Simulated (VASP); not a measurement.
# NbAs (P1) in VASP: single point with r2SCAN

Aim: the single point of NbAs with r2SCAN.

Everything below comes from runs of VASP 6.6.1. Logs are shortened: lines on timing, memory, paths and dates and some standing lists are left out, and cuts for length are marked.

### 1 The cell of the first run

The typed cell holds 4 atoms: a = 6.330 Å, b = 6.330 Å, c = 6.330 Å, α = 148.35°, β = 148.35°, γ = 45.36°.

### 2 Single point, r2SCAN

POSCAR

```
NbAs
1.0
   -1.7258500000      1.7258500000      5.8400000000
    1.7258500000     -1.7258500000      5.8400000000
    1.7258500000      1.7258500000     -5.8400000000
Nb As
2 2
Direct
   -0.0037361781     -0.0074763641      0.0105287250
    0.7521156139      0.2418684893      0.4966022540
    0.4125675704      0.4106027415     -0.0058666744
    0.1552844259      0.6443996445      0.4705962279
```

INCAR.step1

```
PREC     = Accurate       # precision mode
ENCUT    = 440            # plane-wave cutoff, eV
ISMEAR   = -1             # smearing method
SIGMA    = 0.08           # smearing width, eV
LREAL    = F              # projectors in reciprocal space
LASPH    = T              # aspherical terms in the spheres
NELM     = 120            # most SCF steps
NBANDS   = 26             # bands
GGA      = PE             # functional
ALGO     = Normal         # electronic algorithm
EDIFF    = 1E-5           # SCF threshold, eV
LWAVE    = T              # write WAVECAR
LCHARG   = F              # write CHGCAR
GGA_COMPAT= F
```

INCAR.step2

```
PREC     = Accurate       # precision mode
ENCUT    = 440            # plane-wave cutoff, eV
EDIFF    = 1E-6           # SCF threshold, eV
ISMEAR   = -1             # smearing method
SIGMA    = 0.08           # smearing width, eV
LREAL    = F              # projectors in reciprocal space
LASPH    = T              # aspherical terms in the spheres
NELM     = 120            # most SCF steps
ALGO     = Normal         # electronic algorithm
ISIF     = 2              # what is computed and relaxed
LWAVE    = F              # write WAVECAR
LCHARG   = T              # write CHGCAR
METAGGA  = R2SCAN         # meta-GGA
LMIXTAU  = T            
LELF     = T              # ELF
LVHAR    = T            
NBANDS   = 26             # bands
ISTART   = 1            
GGA_COMPAT= F
```

KPOINTS

```
Automatic mesh
0
Gamma
  6 6 8
```

Potentials or basis: VASP PAW PBE potentials, release 64 (Nb_sv, As).

On the command line:

```sh
> cat potpaw_PBE.64/Nb_sv/POTCAR potpaw_PBE.64/As/POTCAR > POTCAR
> cp INCAR.step1 INCAR
> mpirun -np 1 vasp_std > vasp.out
> cp INCAR.step2 INCAR
> mpirun -np 1 vasp_std > vasp.out
```

OUTCAR:

```text
PREC = Accurate
   ENCUT = 440
   EDIFF = 1E-6
   ISMEAR = -1
   LREAL = F
   LASPH = T
   NELM = 120
   ISIF = 2
   METAGGA = R2SCAN
   ISTART = 1

 ion  position               nearest neighbor table
   1  0.996  0.993  0.011-   3 2.55   3 2.59   3 2.60   4 2.63   3 2.63   4 2.73
   2  0.752  0.242  0.497-   4 2.57   3 2.58   3 2.61   4 2.63   4 2.63   4 2.69
   3  0.413  0.411  0.994-   1 2.55   2 2.58   1 2.59   1 2.60   2 2.61   1 2.63
   4  0.155  0.644  0.471-   2 2.57   1 2.63   2 2.63   2 2.63   2 2.69   1 2.73

  LATTYP: Found a body centered tetragonal cell.
 ALAT       =     3.4517000000
 C/A-ratio  =     3.3838398470

  Lattice vectors:

 A1 = (  -1.7258500000,   1.7258500000,   5.8400000000)
 A2 = (   1.7258500000,  -1.7258500000,   5.8400000000)
 A3 = (   1.7258500000,   1.7258500000,  -5.8400000000)

Analysis of symmetry for initial positions (statically):
=====================================================================
 Subroutine PRICEL returns:
 Original cell was already a primitive cell.

 Routine SETGRP: Setting up the symmetry group for a
 body centered tetragonal supercell.

 Subroutine GETGRP returns: Found  1 space group operations
 (whereof  1 operations were pure point group operations)
 out of a pool of 16 trial point group operations.

The static configuration has the point symmetry C_1 .

Analysis of symmetry for dynamics (positions and initial velocities):
=====================================================================
 Subroutine PRICEL returns:
 Original cell was already a primitive cell.

 Routine SETGRP: Setting up the symmetry group for a
 body centered tetragonal supercell.

 Subroutine GETGRP returns: Found  1 space group operations
 (whereof  1 operations were pure point group operations)
 out of a pool of 16 trial point group operations.

The dynamic configuration has the point symmetry C_1 .

 Subroutine INISYM returns: Found  1 space group operations
 (whereof  1 operations are pure point group operations),
 and found     1 'primitive' translations

----------------------------------------------------------------------------------------

                                     Primitive cell

  volume of cell :      69.5791

[... 110 lines left out ...]
   LSORBIT =      F    spin-orbit coupling
   LASPH  =      T    aspherical Exc in radial PAW
   ENCUT  =  440.0 eV  32.34 Ry    5.69 a.u.  10.83 10.83 10.83*2*pi/ulx,y,z
   NELM   =    120;   NELMIN=  2; NELMDL=  0     # of ELM steps
   EDIFF  = 0.1E-05   stopping-criterion for ELM
   LREAL  =      F    real-space projection
   EDIFFG = 0.1E-04   stopping-criterion for IOM
   NSW    =      0    number of steps for IOM
   IBRION =     -1    ionic relax: 0-MD 1-quasi-New 2-CG
   NFREE  =      0    steps in history (QN), initial steepest desc. (CG)
   ISIF   =      2    stress and relaxation
   ISYM   =      2    0-nonsym 1-usesym 2-fastsym
   POTIM  = 0.5000    time-step for ionic-motion
   TEBEG  =    0.0;   TEEND  =   0.0 temperature during run
   PSTRESS=    0.0 pullay stress
   NELECT =      36.0000    total number of electrons
   NUPDOWN=      -1.0000    fix difference up-down
   EMIN   =  10.00;   EMAX   =-10.00  energy-range for DOS
   EFERMI =   0.00;   METHOD = LEGACY
   ISMEAR =    -1;   SIGMA  =   0.08  broadening in eV -4-tet -1-fermi 0-gaus
   EFERMI_NEDOS =   21; number of points for ismear=-14 and -15
   IALGO  =     38    algorithm
   IMIX   =      4    mixing-type and parameters
     AMIX     =   0.40;   BMIX     =  1.00
     AMIX_MAG =   1.60;   BMIX_MAG =  1.00
  volume/ion in A,a.u.               =      17.39       117.39
  Fermi-wavevector in a.u.,A,eV,Ry     =   1.314264  2.483599 23.501213  1.727290
  Thomas-Fermi vector in A             =   2.444529
   LORBIT       =      0    0 simple, 1 ext, 2 COOP (PROOUT), +10 PAW based schemes
   METAGGA = R2SCAN    functional components
   LHFCALC =     F    Hartree Fock is set to
   AEXX    =    0.0000 exact exchange contribution
   IVDW    =     0    specifies the selected vdW correction
   LEPSILON=     F    determine dielectric tensor
   LRPA    =     F    only Hartree local field effects (RPA)
 non-spin polarized calculation
  energy-cutoff  :      440.00
  volume of cell :       69.58
 maximum number of plane-waves:      1475
 NGX is ok and might be reduce to    48

 number of electron      36.0000000 magnetization

 Free energy of the ion-electron system (eV)
  ---------------------------------------------------
  ext. energy  EPLUGINS =         0.00000000
  ---------------------------------------------------
  free energy    TOTEN  =       -82.16872041 eV

  energy without entropy =      -82.15574983  energy(sigma->0) =      -82.16223512

 E-fermi :   9.5909     XC(G=0): -12.6481

 val. band max:        9.5790469352   @ k =   0.5000  -0.0000   0.0000
 cond. band min:       9.6139833498   @ k =  -0.0000   0.5000   0.0000
 fundamental gap:      0.0349364147
 Fermi energy:         9.5909261164

 k-point     1 :       0.0000    0.0000    0.0000
  band No.  band energies     occupation
      1     -47.4025      2.00000
      2     -47.3264      2.00000
      3     -22.9027      2.00000
      4     -22.8216      2.00000
      5     -22.7327      2.00000
      6     -22.6792      2.00000
[... 685 lines left out ...]
     25      14.3811      0.00000
     26      15.5920      0.00000

 [... further k-points ...]

------------------------ aborting loop because EDIFF is reached ----------------------------------------

  FORCE on cell =-STRESS in cart. coord.  units (eV):
  Direction    XX          YY          ZZ          XY          YZ          ZX
  --------------------------------------------------------------------------------------
  -------------------------------------------------------------------------------------
  Total        0.6176362      1.5757721      0.7509629      0.1217702     -0.3894867     -0.0520987
  in kB       14.2221225     36.2848266     17.2921960      2.8039651     -8.9685931     -1.1996618
  external PRESSURE =      22.5997150 kB  Pullay stress =       0.0000000 kB

 VOLUME and BASIS-vectors are now :
 -----------------------------------------------------------------------------
  energy-cutoff  :      440.00
  volume of cell :       69.58
      direct lattice vectors                 reciprocal lattice vectors
    -1.725850000  1.725850000  5.840000000     0.000000000  0.289712316  0.085616438
     1.725850000 -1.725850000  5.840000000     0.289712316  0.000000000  0.085616438
     1.725850000  1.725850000 -5.840000000     0.289712316  0.289712316  0.000000000

 POSITION                                       TOTAL-FORCE (eV/Angst)
 -----------------------------------------------------------------------------------
      0.01172      0.02463     11.55303        -0.551537     -0.356561      1.286391
     -0.02355      1.73767      2.90471        -0.296601     -0.382848     -0.704700
      1.71233      1.71912     -0.99842         0.187359      0.341908     -0.275282
      1.65632     -0.03196      1.92187         0.660779      0.397500     -0.306409
 -----------------------------------------------------------------------------------
    total drift:                                0.000462      0.000405     -0.000231

  FREE ENERGIE OF THE ION-ELECTRON SYSTEM (eV)
  ---------------------------------------------------
  free  energy   TOTEN  =       -82.1687204120 eV

  energy  without entropy=      -82.1557498335  energy(sigma->0) =      -82.16223512
```

OSZICAR.step1:

```text
N       E                     dE             d eps       ncg     rms          rms(c)
DAV:   1     0.305605681455E+03    0.30561E+03   -0.17012E+04  7704   0.120E+03
DAV:   2    -0.112815670619E+02   -0.31689E+03   -0.30865E+03  9460   0.442E+02
DAV:   3    -0.329578897140E+02   -0.21676E+02   -0.21334E+02 13880   0.889E+01
DAV:   4    -0.342824316134E+02   -0.13245E+01   -0.13175E+01 11608   0.179E+01
DAV:   5    -0.343187168449E+02   -0.36285E-01   -0.36246E-01 12598   0.311E+00    0.112E+01
DAV:   6    -0.324360538225E+02    0.18827E+01   -0.64373E+00 11638   0.173E+01    0.320E+00
DAV:   7    -0.324324072640E+02    0.36466E-02   -0.46774E-01 11334   0.402E+00    0.199E+00
DAV:   8    -0.324345253110E+02   -0.21180E-02   -0.18926E-01 12336   0.288E+00    0.104E+00
DAV:   9    -0.324224160376E+02    0.12109E-01   -0.94761E-02 12070   0.182E+00    0.307E-01
DAV:  10    -0.324227072655E+02   -0.29123E-03   -0.59015E-03 11402   0.516E-01    0.183E-01
DAV:  11    -0.324228539570E+02   -0.14669E-03   -0.87247E-04 10622   0.252E-01    0.252E-02
DAV:  12    -0.324228502383E+02    0.37187E-05   -0.81790E-05 11060   0.735E-02
   1 F= -.32422850E+02 E0= -.32415281E+02  d E =-.151387E-01
```

Run time: 71 min. Hardware: 1 thread of Oxide Virtual Turin-like, shared host; peak memory 0.42 GiB.

What came out:

- Free energy: -82.1687 eV
- Pressure: 2.3 GPa
- Largest force: 1.444 eV/Å
- Band gap on the k mesh: zero (bands 18 and 19 overlap by 0.09 eV)

Forces on the atoms (eV/Å):
```
Nb  -0.552 -0.357  1.286
Nb  -0.297 -0.383 -0.705
As   0.187  0.342 -0.275
As   0.661  0.398 -0.306
```

Levels at points of the mesh, in eV from the Fermi level:
```
           k point  band 14  band 15  band 16  band 17  band 18  band 19  band 20  band 21  band 22  band 23
(0.00, 0.00, 0.00)    -2.18    -2.11    -1.78    -1.49    -1.32     0.72     1.37     2.55     2.93     3.27
(0.50, 0.00, 0.00)    -3.39    -2.40    -1.85    -1.18    -0.33    -0.01     1.46     2.17     2.37     2.89
(0.00, 0.50, 0.00)    -3.57    -2.32    -1.86    -1.55     0.02     0.27     1.20     2.28     2.73     3.03
(0.50, 0.50, 0.00)    -4.73    -3.01    -2.92    -0.75    -0.58     2.60     2.64     2.80     2.88     3.55
(0.00, 0.00, 0.50)    -4.76    -3.05    -2.88    -0.75    -0.58     2.61     2.64     2.80     2.88     3.55
(0.50, 0.00, 0.50)    -3.55    -2.40    -2.00    -1.59     0.08     0.32     1.30     2.27     2.75     2.98
(0.00, 0.50, 0.50)    -3.32    -2.52    -1.71    -1.25    -0.23     0.05     1.47     2.16     2.38     2.88
(0.50, 0.50, 0.50)    -2.69    -2.65    -2.44    -0.68    -0.61     0.90     1.18     2.07     2.22     3.26
```

Caveat: the PAW data sets were made with another functional, which shifts forces and pressure a little.

The gap in the log of VASP goes by the Fermi energy; the results here count the filled bands.